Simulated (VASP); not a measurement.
# NaScSb (P1) in VASP: single point with r2SCAN

Aim: the single point of NaScSb with r2SCAN.

All numbers are computed with VASP 6.6.1; they aren't measurements. Logs are shortened: lines on timing, memory, paths and dates and some standing lists are left out, and cuts for length are marked.

## Step 1: The cell of the first run

The typed cell holds 6 atoms: a = 4.414 Å, b = 4.467 Å, c = 9.958 Å, α = 90.85°, β = 89.08°, γ = 120.00°.

## Step 2: Single point, r2SCAN

File POSCAR:

```
NaScSb
1.0
    4.4139390000     -0.0152080000      0.0355860000
   -2.2201400000      3.8762310000     -0.0330580000
    0.0800340000     -0.0396430000      9.9573210000
Sb Sc Na
2 2 2
Direct
    0.3289660000      0.6461080000      0.2520550000
    0.6598430000      0.3394490000      0.7525380000
    0.3232670000      0.6504340000      0.7532550000
    0.6676530000      0.3431950000      0.2491410000
    0.9958310000      0.9950000000      0.0006570000
    0.0012010000      0.9896170000      0.4987520000
```

File INCAR.step1:

```
PREC     = Accurate       # precision mode
ENCUT    = 550            # plane-wave cutoff, eV
ISMEAR   = -1             # smearing method
SIGMA    = 0.1            # smearing width, eV
LREAL    = F              # projectors in reciprocal space
LASPH    = T              # aspherical terms in the spheres
NELM     = 120            # most SCF steps
NBANDS   = 32             # bands
GGA      = PE             # functional
ALGO     = Normal         # electronic algorithm
EDIFF    = 1E-5           # SCF threshold, eV
LWAVE    = T              # write WAVECAR
LCHARG   = F              # write CHGCAR
GGA_COMPAT= F
```

File INCAR.step2:

```
PREC     = Accurate       # precision mode
ENCUT    = 550            # plane-wave cutoff, eV
EDIFF    = 1E-6           # SCF threshold, eV
ISMEAR   = -1             # smearing method
SIGMA    = 0.1            # smearing width, eV
LREAL    = F              # projectors in reciprocal space
LASPH    = T              # aspherical terms in the spheres
NELM     = 120            # most SCF steps
ALGO     = Normal         # electronic algorithm
ISIF     = 2              # what is computed and relaxed
LWAVE    = F              # write WAVECAR
LCHARG   = T              # write CHGCAR
METAGGA  = R2SCAN         # meta-GGA
LMIXTAU  = T            
LELF     = T              # ELF
LVHAR    = T            
NBANDS   = 32             # bands
ISTART   = 1            
GGA_COMPAT= F
```

File KPOINTS:

```
Automatic mesh
0
Gamma
  5 5 2
  0 0.5 0.5
```

Potentials or basis: VASP PAW PBE potentials, release 64 (Sb, Sc_sv, Na_pv).

Launch:

```bash
cat potpaw_PBE.64/Sb/POTCAR potpaw_PBE.64/Sc_sv/POTCAR potpaw_PBE.64/Na_pv/POTCAR > POTCAR
cp INCAR.step1 INCAR
mpirun -np 1 vasp_std > vasp.out
cp INCAR.step2 INCAR
mpirun -np 1 vasp_std > vasp.out
```

OUTCAR:

```text
PREC = Accurate
   ENCUT = 550
   EDIFF = 1E-6
   ISMEAR = -1
   LREAL = F
   LASPH = T
   NELM = 120
   ISIF = 2
   METAGGA = R2SCAN
   ISTART = 1

 ion  position               nearest neighbor table
   1  0.329  0.646  0.252-   4 2.47   4 2.53   4 2.70
   2  0.660  0.339  0.753-   3 2.49   3 2.54   3 2.67
   3  0.323  0.650  0.753-   2 2.49   2 2.54   2 2.67
   4  0.668  0.343  0.249-   1 2.47   1 2.53   1 2.70
   5  0.996  0.995  0.001-
   6  0.001  0.990  0.499-

  LATTYP: Found a triclinic cell.
 ALAT       =     4.4141086464
 B/A-ratio  =     1.0060354616
 C/A-ratio  =     2.2558850154
 COS(alpha) =     0.0010784340
 COS(beta)  =     0.0161123406
 COS(gamma) =     0.4910055070

  Lattice vectors:

 A1 = (   4.4139390000,  -0.0152080000,   0.0355860000)
 A2 = (   2.1937990000,   3.8610230000,   0.0025280000)
 A3 = (   0.0800340000,  -0.0396430000,   9.9573210000)

Analysis of symmetry for initial positions (statically):
=====================================================================
 Subroutine PRICEL returns:
 Original cell was already a primitive cell.

 Routine SETGRP: Setting up the symmetry group for a
 triclinic supercell.

 Subroutine GETGRP returns: Found  1 space group operations
 (whereof  1 operations were pure point group operations)
 out of a pool of  2 trial point group operations.

The static configuration has the point symmetry C_1 .

Analysis of symmetry for dynamics (positions and initial velocities):
=====================================================================
 Subroutine PRICEL returns:
 Original cell was already a primitive cell.

 Routine SETGRP: Setting up the symmetry group for a
 triclinic supercell.

 Subroutine GETGRP returns: Found  1 space group operations
 (whereof  1 operations were pure point group operations)
 out of a pool of  2 trial point group operations.

The dynamic configuration has the point symmetry C_1 .

 Subroutine INISYM returns: Found  1 space group operations
 (whereof  1 operations are pure point group operations),
 and found     1 'primitive' translations

----------------------------------------------------------------------------------------

                                     Primitive cell

  volume of cell :     170.0144

  direct lattice vectors                    reciprocal lattice vectors
     4.413939000 -0.015208000  0.035586000     0.227013500  0.130012516 -0.001307050
    -2.220140000  3.876231000 -0.033058000     0.000882397  0.258496677  0.001022058
     0.080034000 -0.039643000  9.957321000    -0.000808383  0.000393555  0.100436684

  length of vectors
     4.414108646  4.467133445  9.957721552     0.261610573  0.258500203  0.100440708

  position of ions in fractional coordinates (direct lattice)
     0.328966000  0.646108000  0.252055000
     0.659843000  0.339449000  0.752538000
     0.323267000  0.650434000  0.753255000
     0.667653000  0.343195000  0.249141000
     0.995831000  0.995000000  0.000657000
     0.001201000  0.989617000  0.498752000

  ion indices of the primitive-cell ions
   primitive index   ion index
                 1           1
                 2           2
                 3           3
                 4           4
                 5           5
                 6           6

----------------------------------------------------------------------------------------

 KPOINTS: Automatic mesh

Automatic generation of k-mesh.
 Grid dimensions read from file:
 generate k-points for:    5    5    2

 Generating k-lattice:

  Cartesian coordinates                     Fractional coordinates (reciprocal lattice)
     0.045402700  0.026002503 -0.000261410     0.200000000  0.000000000  0.000000000
     0.000176479  0.051699335  0.000204412    -0.000000000  0.200000000  0.000000000
    -0.000404192  0.000196778  0.050218342     0.000000000 -0.000000000  0.500000000

  Length of vectors
     0.052322115  0.051700041  0.050220354

  Shift w.r.t. Gamma in fractional coordinates (k-lattice)
     0.000000000  0.500000000  0.500000000

 Subroutine IBZKPT returns following result:
 ===========================================

 Found     25 irreducible k-points:

 Following reciprocal coordinates:
            Coordinates               Weight
  0.000000  0.100000  0.250000      2.000000
  0.200000  0.100000  0.250000      2.000000
  0.400000  0.100000  0.250000      2.000000
 -0.400000  0.100000  0.250000      2.000000
 -0.200000  0.100000  0.250000      2.000000
  0.000000  0.300000  0.250000      2.000000
[... 16 lines left out ...]
  0.400000 -0.100000  0.250000      2.000000
 -0.400000 -0.100000  0.250000      2.000000
   k-points           NKPTS =     25   k-points in BZ     NKDIM =     25   number of bands    NBANDS=     32
   number of dos      NEDOS =    301   number of ions     NIONS =      6
   total plane-waves  NPLWV = 103680
   dimension x,y,z NGX =    36 NGY =   36 NGZ =   80
   dimension x,y,z NGXF=    72 NGYF=   72 NGZF=  160
   ions per type =               2   2   2
   NGX,Y,Z   is equivalent  to a cutoff of  13.56, 13.40, 13.36 a.u.
   NGXF,Y,Z  is equivalent  to a cutoff of  27.12, 26.80, 26.71 a.u.
 SYSTEM =  unknown system
   PREC   = accura    normal or accurate (medium, high low for compatibility)
   ISTART =      1    job   : 0-new  1-cont  2-samecut
   ICHARG =      0    charge: 1-file 2-atom 10-const
   ISPIN  =      1    spin polarized calculation?
   LNONCOLLINEAR =      F non collinear calculations
   LSORBIT =      F    spin-orbit coupling
   LASPH  =      T    aspherical Exc in radial PAW
   ENCUT  =  550.0 eV  40.42 Ry    6.36 a.u.   8.44  8.54 19.04*2*pi/ulx,y,z
   NELM   =    120;   NELMIN=  2; NELMDL=  0     # of ELM steps
   EDIFF  = 0.1E-05   stopping-criterion for ELM
   LREAL  =      F    real-space projection
   EDIFFG = 0.1E-04   stopping-criterion for IOM
   NSW    =      0    number of steps for IOM
   IBRION =     -1    ionic relax: 0-MD 1-quasi-New 2-CG
   NFREE  =      0    steps in history (QN), initial steepest desc. (CG)
   ISIF   =      2    stress and relaxation
   ISYM   =      2    0-nonsym 1-usesym 2-fastsym
   POTIM  = 0.5000    time-step for ionic-motion
   TEBEG  =    0.0;   TEEND  =   0.0 temperature during run
   PSTRESS=    0.0 pullay stress
   NELECT =      46.0000    total number of electrons
   NUPDOWN=      -1.0000    fix difference up-down
   EMIN   =  10.00;   EMAX   =-10.00  energy-range for DOS
   EFERMI =   0.00;   METHOD = LEGACY
   ISMEAR =    -1;   SIGMA  =   0.10  broadening in eV -4-tet -1-fermi 0-gaus
   EFERMI_NEDOS =   21; number of points for ismear=-14 and -15
   IALGO  =     38    algorithm
   IMIX   =      4    mixing-type and parameters
     AMIX     =   0.40;   BMIX     =  1.00
     AMIX_MAG =   1.60;   BMIX_MAG =  1.00
  volume/ion in A,a.u.               =      28.34       191.22
  Fermi-wavevector in a.u.,A,eV,Ry     =   1.058845  2.000926 15.254196  1.121152
  Thomas-Fermi vector in A             =   2.194169
   LORBIT       =      0    0 simple, 1 ext, 2 COOP (PROOUT), +10 PAW based schemes
   METAGGA = R2SCAN    functional components
   LHFCALC =     F    Hartree Fock is set to
   AEXX    =    0.0000 exact exchange contribution
   IVDW    =     0    specifies the selected vdW correction
   LEPSILON=     F    determine dielectric tensor
   LRPA    =     F    only Hartree local field effects (RPA)
 non-spin polarized calculation
  energy-cutoff  :      550.00
  volume of cell :      170.01
 maximum number of plane-waves:      5014
 NGX is ok and might be reduce to    36
   NGX = 17   NGY = 17   NGZ = 39

 number of electron      45.9999998 magnetization

 Free energy of the ion-electron system (eV)
  ---------------------------------------------------
  ext. energy  EPLUGINS =         0.00000000
  ---------------------------------------------------
  free energy    TOTEN  =       -81.44368400 eV

  energy without entropy =      -81.31945727  energy(sigma->0) =      -81.38157063

 E-fermi :   4.3054     XC(G=0):  -9.0361

 val. band max:        4.2253242097   @ k =  -0.2000   0.5000   0.2500
 cond. band min:       4.3259872929   @ k =  -0.2000  -0.3000   0.2500
 fundamental gap:      0.1006630832
 Fermi energy:         4.3053711490

 k-point     1 :       0.0000    0.1000    0.2500
  band No.  band energies     occupation
      1     -47.9848      2.00000
      2     -47.9716      2.00000
      3     -25.7603      2.00000
      4     -25.7563      2.00000
      5     -25.7347      2.00000
      6     -25.7309      2.00000
[... 24 lines left out ...]
     31       7.8775      0.00000
     32       8.0025      0.00000

 k-point     2 :       0.2000    0.1000    0.2500
  band No.  band energies     occupation
      1     -47.9838      2.00000
      2     -47.9707      2.00000
      3     -25.7732      2.00000
      4     -25.7691      2.00000
      5     -25.7430      2.00000
      6     -25.7333      2.00000
[... 24 lines left out ...]
     31       6.7349      0.00000
     32       6.8448      0.00000

 k-point     3 :       0.4000    0.1000    0.2500
  band No.  band energies     occupation
      1     -47.9828      2.00000
      2     -47.9697      2.00000
      3     -25.7940      2.00000
      4     -25.7902      2.00000
      5     -25.7492      2.00000
      6     -25.7375      2.00000
[... 24 lines left out ...]
     31       5.8709      0.00000
     32       5.9355      0.00000

 k-point     4 :      -0.4000    0.1000    0.2500
  band No.  band energies     occupation
      1     -47.9832      2.00000
      2     -47.9700      2.00000
      3     -25.7919      2.00000
      4     -25.7885      2.00000
      5     -25.7432      2.00000
      6     -25.7322      2.00000
[... 24 lines left out ...]
     31       6.3113      0.00000
     32       6.3653      0.00000

 k-point     5 :      -0.2000    0.1000    0.2500
  band No.  band energies     occupation
      1     -47.9844      2.00000
      2     -47.9712      2.00000
      3     -25.7715      2.00000
      4     -25.7679      2.00000
      5     -25.7341      2.00000
      6     -25.7315      2.00000
[... 584 lines left out ...]
     31       7.8785      0.00000
     32       7.9791      0.00000

 k-point    22 :       0.2000   -0.1000    0.2500
  band No.  band energies     occupation
      1     -47.9844      2.00000
      2     -47.9712      2.00000
      3     -25.7715      2.00000
      4     -25.7679      2.00000
      5     -25.7341      2.00000
      6     -25.7315      2.00000
[... 24 lines left out ...]
     31       7.4547      0.00000
     32       7.6065      0.00000

 k-point    23 :       0.4000   -0.1000    0.2500
  band No.  band energies     occupation
      1     -47.9832      2.00000
      2     -47.9700      2.00000
      3     -25.7919      2.00000
      4     -25.7886      2.00000
      5     -25.7432      2.00000
      6     -25.7322      2.00000
[... 24 lines left out ...]
     31       6.3079      0.00000
     32       6.3692      0.00000

 k-point    24 :      -0.4000   -0.1000    0.2500
  band No.  band energies     occupation
      1     -47.9828      2.00000
      2     -47.9697      2.00000
      3     -25.7940      2.00000
      4     -25.7902      2.00000
      5     -25.7492      2.00000
      6     -25.7375      2.00000
[... 24 lines left out ...]
     31       5.8737      0.00000
     32       5.9320      0.00000

 [... further k-points ...]

------------------------ aborting loop because EDIFF is reached ----------------------------------------

  FORCE on cell =-STRESS in cart. coord.  units (eV):
  Direction    XX          YY          ZZ          XY          YZ          ZX
  --------------------------------------------------------------------------------------
  -------------------------------------------------------------------------------------
  Total       22.6544685     13.0560192     -0.2418304     -1.5798554      0.0493019      0.1013712
  in kB      213.4905882    123.0369720     -2.2789554    -14.8882000      0.4646100      0.9552993
  external PRESSURE =     111.4162016 kB  Pullay stress =       0.0000000 kB

 VOLUME and BASIS-vectors are now :
 -----------------------------------------------------------------------------
  energy-cutoff  :      550.00
  volume of cell :      170.01
      direct lattice vectors                 reciprocal lattice vectors
     4.413939000 -0.015208000  0.035586000     0.227013500  0.130012516 -0.001307050
    -2.220140000  3.876231000 -0.033058000     0.000882397  0.258496677  0.001022058
     0.080034000 -0.039643000  9.957321000    -0.000808383  0.000393555  0.100436684

 POSITION                                       TOTAL-FORCE (eV/Angst)
 -----------------------------------------------------------------------------------
      0.03776      2.48947      2.50014        -0.719102      1.846696      0.122760
      2.21911      1.27591      7.50552         0.515736     -1.473472     -0.034684
      0.04311      2.48645      7.49040        -0.485033      1.419272      0.008482
      2.20498      1.31027      2.49319         0.730036     -1.813427     -0.131449
      2.18655      3.84168      0.00909        -0.019699      0.016327     -0.003885
     -2.15187      3.81619      4.93356        -0.021937      0.004604      0.038777
 -----------------------------------------------------------------------------------
    total drift:                               -0.008310     -0.004657     -0.014427

  FREE ENERGIE OF THE ION-ELECTRON SYSTEM (eV)
  ---------------------------------------------------
  free  energy   TOTEN  =       -81.4436839953 eV

  energy  without entropy=      -81.3194572736  energy(sigma->0) =      -81.38157063
```

It took 19 min on 1 thread of Intel Xeon 8259CL, shared host; peak memory 0.43 GiB.

Results:

```yaml
Free_energy: -81.4437 eV
Pressure: 11.1 GPa
Largest_force: 1.986 eV/Å
Band_gap_on_the_k_mesh: 0.10 eV (least direct gap 0.11 eV)
```

Forces on the atoms (eV/Å):
```
Sb  -0.719  1.847  0.123
Sb   0.516 -1.473 -0.035
Sc  -0.485  1.419  0.008
Sc   0.730 -1.813 -0.131
Na  -0.020  0.016 -0.004
Na  -0.022  0.005  0.039
```

Stress tensor (GPa, compression positive):
```
21.35 -1.49  0.10
-1.49 12.30  0.05
 0.10  0.05 -0.23
```

Levels at points of the mesh, in eV from the valence-band top:
```tsv
k point	band 21	band 22	band 23	band 24	band 25	band 26
(0.00, 0.10, 0.25)	-2.74	-2.71	-0.56	0.84	0.96	1.11
```

Caveat: the stress differs along the axes, from -0 to 21 GPa; the PAW data sets were made with another functional, which shifts forces and pressure a little; spin-orbit coupling is left out, which moves the levels of the heavy elements; a shifted mesh leaves out Γ, where band edges can lie. A k mesh can miss the band edges.
